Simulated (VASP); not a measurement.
A run of VASP 6.6.1 is set up as follows.

Contents of INCAR:

```
PREC = Accurate
ENCUT = 520
EDIFF = 1E-6
ISMEAR = 1
SIGMA = 0.05
LREAL = False
LASPH = True
NELM = 150
ALGO = Normal
ISIF = 2
LWAVE = False
LCHARG = False
MAGMOM = 0 0 0
LORBIT = 11
LSORBIT = True
GGA_COMPAT = False
LORBMOM = True
LMAXMIX = 4
GGA = PS
IVDW = 13
NBANDS = 22
```

KPOINTS

```
Automatic mesh
0
Gamma
  8 8 8
```

The input POSCAR:

```
Sc
1.0
   -0.0000076866      2.2549497206      2.2542410477
    2.2549274311      0.0000066435      2.2542292652
    2.2552788716      2.2552876962     -0.0003489536
Sc
1
Direct
   -0.0023680000      0.0023790000      0.0038560000
```

Potentials or basis: VASP PAW PBE potentials, release 64 (Sc_sv).

Launch:

```console
$ cat potpaw_PBE.64/Sc_sv/POTCAR > POTCAR
$ mpirun -np 1 vasp_ncl > vasp.out
```

What does it give for the net moment?

0.00 μB per cell.

Predict the dispersion energy per atom.

-0.167 eV.

What does it give for the pressure?

-0.1 GPa.

Moments on the atoms (μB; x, y, z):
```
Sc  0.00 0.00 0.00
```

Caveat: the PAW data sets were made with another functional, which shifts forces and pressure a little.

Time and hardware: the PBEsol+D4 single point with spin-orbit coupling behind this took 47 s of wall time on one MPI rank of Intel Xeon 6975P-C (Granite Rapids). The host was shared, so the time is rough.
